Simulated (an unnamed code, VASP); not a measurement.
**One calculation of Rh, two programs**

```
Rh
1.0
     0.00000    2.09739    1.66365
     2.09739    0.00000    1.66365
     2.09739    2.09739    0.00000
Rh
1
Cartesian
  0.0000 0.0000 0.0000
```

Alike in both runs: task single point; functional LDA; k mesh 22 × 22 × 22; occupations gaussian, width 0.15 eV; no spin polarisation.

```csv
,VASP,unnamed code
version,VASP 6.6.1,unnamed code
potentials or method,"VASP PAW LDA potentials, release 64 (Rh_pv)","scalar-relativistic, plane waves, PAW"
plane-wave cutoff (eV),520,420
valence electrons in the cell,15,17
```

|  | VASP | unnamed code | unnamed code less VASP |
| --- | --- | --- | --- |
| gap on the k mesh at the Fermi level (eV) | none | none | - |
| pressure (GPa) | -19.2 | -19.7 | -0.50 |
| traceless stress, the component that is largest in VASP (GPa) | 15.73 | 15.79 | +0.061 |

The unnamed code warns that its potentials were made for another functional, while VASP's fit it. LDA's correlation is that of Perdew and Zunger in VASP and of Perdew and Wang (1992) in the unnamed code. A gap of «none» marks a metal or a gap that the smearing closes. VASP's potentials hold 15 valence electrons a cell and the unnamed code's 17, so a difference there can come from the potentials and not from the codes.

Cost of the runs:

|  | VASP | unnamed code |
| --- | --- | --- |
| wall time | not given | 16 s |
| run on | 1 core | 1 thread |
| processor | AMD EPYC 9R45 (Zen 5) | Arm Neoverse N1 |
| launch command | `mpirun -np 1 vasp_std > vasp.out` | `dft run input.yaml --threads 1 --pin off --max-ram 2048MiB --backend cpu --events-out ev --progress --plain --runs-dir out` |

Each time is that of a single run on a host shared with other jobs, which can slow it. A time includes anything else that the run computed. The unnamed code was a development build.
